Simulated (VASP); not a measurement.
# NaTaAg (P1) in VASP: single point with r2SCAN

Aim: the single point of NaTaAg with r2SCAN.

All numbers are computed with VASP 6.6.1; they aren't measurements. Logs are shortened: lines on timing, memory, paths and dates and some standing lists are left out, and cuts for length are marked.

## (1) The cell of the first run

The typed cell holds 6 atoms: a = 5.786 Å, b = 4.517 Å, c = 5.785 Å, α = 67.06°, β = 100.69°, γ = 112.97°.

## (2) Single point, r2SCAN

File POSCAR:

```
NaTaAg
1.0
   -2.2582048700      3.6924744700      3.8397632400
    4.5173466200     -0.0008340200      0.0013513700
    2.2568393700      3.6915103500     -3.8396381800
Na Ta Ag
2 2 2
Direct
    0.6341220000      0.5829450000      0.3858790000
    0.2211620000      0.6956310000      0.7935600000
    0.6301880000      0.3296300000      0.9764000000
    0.0150930000      0.3137810000      0.3833240000
    0.2074950000      0.9726180000      0.2473310000
    0.7523460000      0.9765410000      0.7942390000
```

File INCAR.step1:

```
SYSTEM = NaTaAg
PREC = Accurate
ENCUT = 520
ISMEAR = 1
SIGMA = 0.0119
LREAL = .False.
LASPH = .True.
NELM = 100
NBANDS = 38
GGA = PE
ALGO = Normal
EDIFF = 1E-4
LWAVE = .True.
LCHARG = .False.
```

File INCAR.step2:

```
SYSTEM = NaTaAg
PREC = Accurate
ENCUT = 520
EDIFF = 1E-6
ISMEAR = 1
SIGMA = 0.0119
LREAL = .False.
LASPH = .True.
NELM = 100
ALGO = Normal
ISIF = 2
LWAVE = .False.
LCHARG = .False.
METAGGA = R2SCAN
LMIXTAU = .True.
NBANDS = 38
ISTART = 1
```

File KPOINTS:

```
Automatic mesh
0
Gamma
  4 5 4
  0.5 0 0.5
```

Potentials or basis: VASP PAW PBE potentials, release 64 (Na_pv, Ta_pv, Ag).

On the command line:

```bash
$ cat potpaw_PBE.64/Na_pv/POTCAR potpaw_PBE.64/Ta_pv/POTCAR potpaw_PBE.64/Ag/POTCAR > POTCAR
$ cp INCAR.step1 INCAR
$ mpirun -np 1 vasp_std > vasp.out
$ cp INCAR.step2 INCAR
$ mpirun -np 1 vasp_std > vasp.out
```

OUTCAR:

```text
SYSTEM = NaTaAg
   PREC = Accurate
   ENCUT = 520
   EDIFF = 1E-6
   ISMEAR = 1
   LREAL = .False.
   LASPH = .True.
   NELM = 100
   ISIF = 2
   METAGGA = R2SCAN
   ISTART = 1

 ion  position               nearest neighbor table
   1  0.634  0.583  0.386-   4 2.91   3 3.00   6 3.06   3 3.15   5 3.16   4 3.17   5 3.17
   2  0.221  0.696  0.794-   6 2.83   5 2.91   3 3.20
   3  0.630  0.330  0.976-   6 2.53   6 2.57   5 2.72   4 2.92   1 3.00   1 3.15   2 3.20
   4  0.015  0.314  0.383-   5 2.57   5 2.62   6 2.64   1 2.91   3 2.92   1 3.17
   5  0.207  0.973  0.247-   4 2.57   4 2.62   3 2.72   2 2.91   1 3.16   1 3.17   6 3.35
   6  0.752  0.977  0.794-   3 2.53   3 2.57   4 2.64   2 2.83   1 3.06   5 3.35

  LATTYP: Found a triclinic cell.
 ALAT       =     5.7859864056
 B/A-ratio  =     1.2761842890
 C/A-ratio  =     0.7807392867
 COS(alpha) =     0.0003695482
 COS(beta)  =     0.3902079316
 COS(gamma) =     0.6382588523

  Lattice vectors:

 A1 = (  -2.2582048700,   3.6924744700,   3.8397632400)
 A2 = (  -0.0013655000,   7.3839848200,   0.0001250600)
 A3 = (  -4.5173466200,   0.0008340200,  -0.0013513700)

Analysis of symmetry for initial positions (statically):
=====================================================================
 Subroutine PRICEL returns:
 Original cell was already a primitive cell.

 Routine SETGRP: Setting up the symmetry group for a
 triclinic supercell.

 Subroutine GETGRP returns: Found  1 space group operations
 (whereof  1 operations were pure point group operations)
 out of a pool of  2 trial point group operations.

The static configuration has the point symmetry C_1 .

Analysis of symmetry for dynamics (positions and initial velocities):
=====================================================================
 Subroutine PRICEL returns:
 Original cell was already a primitive cell.

 Routine SETGRP: Setting up the symmetry group for a
 triclinic supercell.

 Subroutine GETGRP returns: Found  1 space group operations
 (whereof  1 operations were pure point group operations)
 out of a pool of  2 trial point group operations.

The dynamic configuration has the point symmetry C_1 .

 Subroutine INISYM returns: Found  1 space group operations
 (whereof  1 operations are pure point group operations),
 and found     1 'primitive' translations

----------------------------------------------------------------------------------------

                                     Primitive cell

  volume of cell :     128.0997

  direct lattice vectors                    reciprocal lattice vectors
    -2.258204870  3.692474470  3.839763240    -0.000013944  0.135426023  0.130193282
     4.517346620 -0.000834020  0.001351370     0.221329967  0.000038726  0.130129225
     2.256839370  3.691510350 -3.839638180     0.000063953  0.135430448 -0.130197885

  length of vectors
     5.785986406  4.517346899  5.784755307     0.187857655  0.256750017  0.187864045

  position of ions in fractional coordinates (direct lattice)
     0.634122000  0.582945000  0.385879000
     0.221162000  0.695631000  0.793560000
     0.630188000  0.329630000  0.976400000
     0.015093000  0.313781000  0.383324000
     0.207495000  0.972618000  0.247331000
     0.752346000  0.976541000  0.794239000

  ion indices of the primitive-cell ions
   primitive index   ion index
                 1           1
                 2           2
                 3           3
                 4           4
                 5           5
                 6           6

----------------------------------------------------------------------------------------

 KPOINTS: Automatic mesh

Automatic generation of k-mesh.
 Grid dimensions read from file:
 generate k-points for:    4    5    4

 Generating k-lattice:

  Cartesian coordinates                     Fractional coordinates (reciprocal lattice)
    -0.000003486  0.033856506  0.032548320     0.250000000 -0.000000000  0.000000000
     0.044265993  0.000007745  0.026025845    -0.000000000  0.200000000  0.000000000
     0.000015988  0.033857612 -0.032549471     0.000000000  0.000000000  0.250000000

  Length of vectors
     0.046964414  0.051350003  0.046966011

  Shift w.r.t. Gamma in fractional coordinates (k-lattice)
     0.500000000  0.000000000  0.500000000

 Subroutine IBZKPT returns following result:
 ===========================================

 Found     40 irreducible k-points:

 Following reciprocal coordinates:
            Coordinates               Weight
  0.125000  0.000000  0.125000      2.000000
  0.375000  0.000000  0.125000      2.000000
 -0.375000 -0.000000  0.125000      2.000000
 -0.125000  0.000000  0.125000      2.000000
  0.125000  0.200000  0.125000      2.000000
  0.375000  0.200000  0.125000      2.000000
[... 16 lines left out ...]
 -0.375000 -0.000000  0.375000      2.000000
 -0.125000  0.000000  0.375000      2.000000
 [... further k-points ...]
   k-points           NKPTS =     40   k-points in BZ     NKDIM =     40   number of bands    NBANDS=     38
   number of dos      NEDOS =    301   number of ions     NIONS =      6
   total plane-waves  NPLWV =  82944
   dimension x,y,z NGX =    48 NGY =   36 NGZ =   48
   dimension x,y,z NGXF=    96 NGYF=   72 NGZF=   96
   ions per type =               2   2   2
   NGX,Y,Z   is equivalent  to a cutoff of  13.79, 13.25, 13.79 a.u.
   NGXF,Y,Z  is equivalent  to a cutoff of  27.58, 26.50, 27.59 a.u.
 SYSTEM =  NaTaAg
   PREC   = accura    normal or accurate (medium, high low for compatibility)
   ISTART =      1    job   : 0-new  1-cont  2-samecut
   ICHARG =      0    charge: 1-file 2-atom 10-const
   ISPIN  =      1    spin polarized calculation?
   LNONCOLLINEAR =      F non collinear calculations
   LSORBIT =      F    spin-orbit coupling
   LASPH  =      T    aspherical Exc in radial PAW
   ENCUT  =  520.0 eV  38.22 Ry    6.18 a.u.  10.76  8.40 10.76*2*pi/ulx,y,z
   NELM   =    100;   NELMIN=  2; NELMDL=  0     # of ELM steps
   EDIFF  = 0.1E-05   stopping-criterion for ELM
   LREAL  =      F    real-space projection
   EDIFFG = 0.1E-04   stopping-criterion for IOM
   NSW    =      0    number of steps for IOM
   IBRION =     -1    ionic relax: 0-MD 1-quasi-New 2-CG
   NFREE  =      0    steps in history (QN), initial steepest desc. (CG)
   ISIF   =      2    stress and relaxation
   ISYM   =      2    0-nonsym 1-usesym 2-fastsym
   POTIM  = 0.5000    time-step for ionic-motion
   TEBEG  =    0.0;   TEEND  =   0.0 temperature during run
   PSTRESS=    0.0 pullay stress
   NELECT =      58.0000    total number of electrons
   NUPDOWN=      -1.0000    fix difference up-down
   EMIN   =  10.00;   EMAX   =-10.00  energy-range for DOS
   EFERMI =   0.00;   METHOD = LEGACY
   ISMEAR =     1;   SIGMA  =   0.01  broadening in eV -4-tet -1-fermi 0-gaus
   EFERMI_NEDOS =   21; number of points for ismear=-14 and -15
   IALGO  =     38    algorithm
   IMIX   =      4    mixing-type and parameters
     AMIX     =   0.40;   BMIX     =  1.00
     AMIX_MAG =   1.60;   BMIX_MAG =  1.00
  volume/ion in A,a.u.               =      21.35       144.08
  Fermi-wavevector in a.u.,A,eV,Ry     =   1.257095  2.375566 21.501129  1.580288
  Thomas-Fermi vector in A             =   2.390771
   LORBIT       =      0    0 simple, 1 ext, 2 COOP (PROOUT), +10 PAW based schemes
   METAGGA = R2SCAN    functional components
   LHFCALC =     F    Hartree Fock is set to
   AEXX    =    0.0000 exact exchange contribution
   IVDW    =     0    specifies the selected vdW correction
   LEPSILON=     F    determine dielectric tensor
   LRPA    =     F    only Hartree local field effects (RPA)
 non-spin polarized calculation
 Methfessel and Paxton  Order N= 1 SIGMA  =   0.01
  energy-cutoff  :      520.00
  volume of cell :      128.10
 maximum number of plane-waves:      3467
 NGX is ok and might be reduce to    48
   NGX = 21   NGY = 17   NGZ = 21

 number of electron      58.0000002 magnetization

 Free energy of the ion-electron system (eV)
  ---------------------------------------------------
  ext. energy  EPLUGINS =         0.00000000
  ---------------------------------------------------
  free energy    TOTEN  =      -139.91991739 eV

  energy without entropy =     -139.91978751  energy(sigma->0) =     -139.91987410

 E-fermi :   4.0589     XC(G=0): -10.9651

 val. band max:        4.0569017104   @ k =   0.1250   0.4000   0.3750
 cond. band min:       4.0610702764   @ k =   0.3750   0.4000   0.3750
 fundamental gap:      0.0041685660
 Fermi energy:         4.0588764373

 k-point     1 :       0.1250    0.0000    0.1250
  band No.  band energies     occupation
      1     -32.0763      2.00000
      2     -32.0417      2.00000
      3     -32.0123      2.00000
      4     -31.9705      2.00000
      5     -31.9161      2.00000
      6     -31.7123      2.00000
[... 30 lines left out ...]
     37       8.3840      0.00000
     38       9.2824      0.00000

 k-point     2 :       0.3750    0.0000    0.1250
  band No.  band energies     occupation
      1     -32.0761      2.00000
      2     -32.0404      2.00000
      3     -32.0125      2.00000
      4     -31.9717      2.00000
      5     -31.9150      2.00000
      6     -31.7137      2.00000
[... 30 lines left out ...]
     37       8.0941      0.00000
     38       9.7898      0.00000

 k-point     3 :      -0.3750   -0.0000    0.1250
  band No.  band energies     occupation
      1     -32.0762      2.00000
      2     -32.0416      2.00000
      3     -32.0124      2.00000
      4     -31.9716      2.00000
      5     -31.9151      2.00000
      6     -31.7123      2.00000
[... 30 lines left out ...]
     37       8.3188      0.00000
[... 781 lines left out ...]
 k-point    23 :      -0.3750   -0.0000    0.3750
  band No.  band energies     occupation
      1     -32.0761      2.00000
      2     -32.0428      2.00000
      3     -32.0126      2.00000
      4     -31.9733      2.00000
      5     -31.9131      2.00000
      6     -31.7111      2.00000
[... 30 lines left out ...]
     37       6.9817      0.00000
     38      11.0748      0.00000

 k-point    24 :      -0.1250    0.0000    0.3750
  band No.  band energies     occupation
      1     -32.0761      2.00000
      2     -32.0417      2.00000
      3     -32.0125      2.00000
      4     -31.9720      2.00000
      5     -31.9145      2.00000
      6     -31.7125      2.00000
[... 30 lines left out ...]
     37       8.2365      0.00000
     38       8.9881      0.00000

 [... further k-points ...]

------------------------ aborting loop because EDIFF is reached ----------------------------------------

  FORCE on cell =-STRESS in cart. coord.  units (eV):
  Direction    XX          YY          ZZ          XY          YZ          ZX
  --------------------------------------------------------------------------------------
  -------------------------------------------------------------------------------------
  Total        6.3105168     -2.2671329      2.9021919     -0.1202105      0.1317075     -0.1636802
  in kB       78.9273575    -28.3556507     36.2985071     -1.5035052      1.6473015     -2.0471929
  external PRESSURE =      28.9567379 kB  Pullay stress =       0.0000000 kB

 VOLUME and BASIS-vectors are now :
 -----------------------------------------------------------------------------
  energy-cutoff  :      520.00
  volume of cell :      128.10
      direct lattice vectors                 reciprocal lattice vectors
    -2.258204870  3.692474470  3.839763240    -0.000013944  0.135426023  0.130193282
     4.517346620 -0.000834020  0.001351370     0.221329967  0.000038726  0.130129225
     2.256839370  3.691510350 -3.839638180     0.000063953  0.135430448 -0.130197885

 POSITION                                       TOTAL-FORCE (eV/Angst)
 -----------------------------------------------------------------------------------
      2.07225      3.76547      0.95403         0.620320     -0.348126     -0.488394
      4.43391      3.74549     -2.19683         0.128393     -0.126046     -0.464245
      2.26954      5.93107     -1.32880        -0.537413      2.323445     -0.754024
      2.24848      1.47051     -1.41345        -0.552153     -1.971921      0.107687
      4.48327      1.67838     -0.15162         0.157958     -0.535573      0.795935
      4.50489      5.70915     -0.15944         0.182896      0.658220      0.803041
 -----------------------------------------------------------------------------------
    total drift:                               -0.016621     -0.012463     -0.006832

  FREE ENERGIE OF THE ION-ELECTRON SYSTEM (eV)
  ---------------------------------------------------
  free  energy   TOTEN  =      -139.9199173890 eV

  energy  without entropy=     -139.9197875087  energy(sigma->0) =     -139.91987410
```

Run time: 9.1 min. Hardware: 1 thread of AMD EPYC 9R45 (Zen 5), shared host; peak memory 0.38 GiB.

Results:

```
Free energy            : -139.9199 eV
Pressure               : 2.9 GPa
Largest force          : 2.501 eV/Å
Band gap on the k mesh : zero (bands 29 and 30 overlap by 0.19 eV)
```

Forces in eV/Å, atoms in the order of the input:
```
Na   0.620 -0.348 -0.488
Na   0.128 -0.126 -0.464
Ta  -0.537  2.323 -0.754
Ta  -0.552 -1.972  0.108
Ag   0.158 -0.536  0.796
Ag   0.183  0.658  0.803
```

Caveat: the PAW data sets were made with another functional, which shifts forces and pressure a little; spin-orbit coupling is left out, which moves the levels of the heavy elements.
